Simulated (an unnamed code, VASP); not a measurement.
**One calculation of Sb, two programs**

The input INCAR:

```
SYSTEM = Sb
PREC = Accurate ; ENCUT = 520
EDIFF = 1E-7 ; ISMEAR = -1
SIGMA = 0.03 ; LREAL = .FALSE.
LASPH = .TRUE. ; NELM = 100
ALGO = Normal ; ISIF = 2
LWAVE = .FALSE. ; LCHARG = .FALSE.
NBANDS = 12
```

The input KPOINTS:

```
regular mesh
0
G
  9 9 9
  0 0 0
```

The input POSCAR:

```
Sb
1.0
    2.1456002536      1.2387628840      3.6587425366
   -2.1456002536      1.2387628840      3.6587425366
    0.0000000000     -2.4775257680      3.6587425366
Sb
2
Direct
    0.2359371474      0.2359371474      0.2359371474
    0.7640628526      0.7640628526      0.7640628526
```

Input for the unnamed code:

```yaml
crystal:
  lattice:
    - [2.1456002536, 1.238762884, 3.6587425366]
    - [-2.1456002536, 1.238762884, 3.6587425366]
    - [0.0, -2.477525768, 3.6587425366]
  atoms:
    - { symbol: Sb, position: [0.2359371474, 0.2359371474, 0.2359371474] }
    - { symbol: Sb, position: [0.7640628526, 0.7640628526, 0.7640628526] }
hamiltonian:
  xc: lda
  pseudopotentials:
    kind: paw
    paw:
      Sb: "pseudopotentials/Sb.paw"
basis:
  ecutwfc: 420
  fft_grid_basis: typed
kpoints:
  mp_grid: { grid: [9, 9, 9], shift: [0, 0, 0] }
magnetization:
  spin_polarized: false
scf:
  occupations: { method: fermi_dirac, width: 0.03 }
  lower_state_search: "off"
output:
  stress: true
  write_density: true
  write_potential: true
  elf: true
  volumetric_format: npy
```

Alike in both runs: task single point; functional LDA; k mesh 9 × 9 × 9; occupations fermi-dirac, width 0.03 eV; no spin polarisation.

|  | VASP | unnamed code |
| --- | --- | --- |
| version | VASP 6.6.1 | unnamed code |
| potentials or method | VASP PAW LDA potentials, release 64 (Sb), cutoff 520 eV | plane waves (420 eV) with PAW, scalar-relativistic |
| valence electrons in the cell | 10 | 30 |

```csv
,VASP,unnamed code,unnamed code less VASP
pressure (GPa),0.3,0.1,-0.29
"traceless stress, the component that is largest in VASP (GPa)",-0.08,-0.02,+0.057
```

LDA's correlation is that of Perdew and Zunger in VASP and of Perdew and Wang (1992) in the unnamed code. VASP's potentials hold 10 valence electrons a cell and the unnamed code's 30, so a difference there can come from the potentials and not from the codes.

Neither program's run includes spin-orbit coupling.

Run times:

|  | unnamed code | VASP |
| --- | --- | --- |
| wall time | 5.8 s | not given |
| run on | 2 threads | 1 core |
| processor | Intel Xeon Platinum 8259CL (Skylake/Cascade Lake) | AMD EPYC 7R13 |
| launch command | `dft run input.yaml --threads 2 --pin off --max-ram 5120MiB --backend cpu --events-out ev --progress --plain --runs-dir out` | `mpirun -np 1 vasp_std > vasp.out` |

Each run was timed once on a host shared with other jobs, which can slow it. A time includes anything else that the run computed. The unnamed code was a development build.
